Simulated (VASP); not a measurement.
Here is a VASP 6.6.1 calculation.

The input INCAR:

```
SYSTEM = Li2O
  PREC = Accurate
  ENCUT = 750
  EDIFF = 1E-6
  ISMEAR = 0
  SIGMA = 0.05
  LREAL = .False.
  LASPH = .True.
  NELM = 120
  ALGO = Normal
  ISIF = 2
  LWAVE = .False.
  LCHARG = .False.
  GGA = PE
  NBANDS = 13
  GGA_COMPAT = .False.
```

The input KPOINTS:

```
Automatic mesh
0
Gamma
  8 8 8
  0 0 0
```

POSCAR

```
Li2O
1.0
    0.0000000000      2.4105406250      2.4105406250
    2.3095000000      0.1010406250      2.3095000000
    2.3095000000      2.3095000000      0.1010406250
Li O
2 1
Direct
    0.2500000000      0.2500000000      0.2500000000
    0.7500000000      0.7500000000      0.7500000000
    0.0000000000      0.0000000000      0.0000000000
```

Potentials or basis: VASP PAW PBE potentials, release 64 (Li_sv, O).

Command:

```console
$ cat potpaw_PBE.64/Li_sv/POTCAR potpaw_PBE.64/O/POTCAR > POTCAR
$ mpirun -np 1 vasp_std > vasp.out
```

(1) Predict the pressure.

(2) Estimate the band gap on the k mesh.

(3) Estimate the largest force.

Results:

(1) 0.8 GPa.

(2) 4.84 eV, indirect (least direct gap 5.06 eV).

(3) 0.021 eV/Å.

Caveat: the cell differs from its parent crystal (strain +0.0875 x Voigt [0, 0, 0, 1, 0, 0]).

Run time: the PBE single point behind this (3 atoms in its input) took 50 s on one MPI rank of Intel Xeon Platinum 8488C (Sapphire Rapids). The host was shared with other jobs.
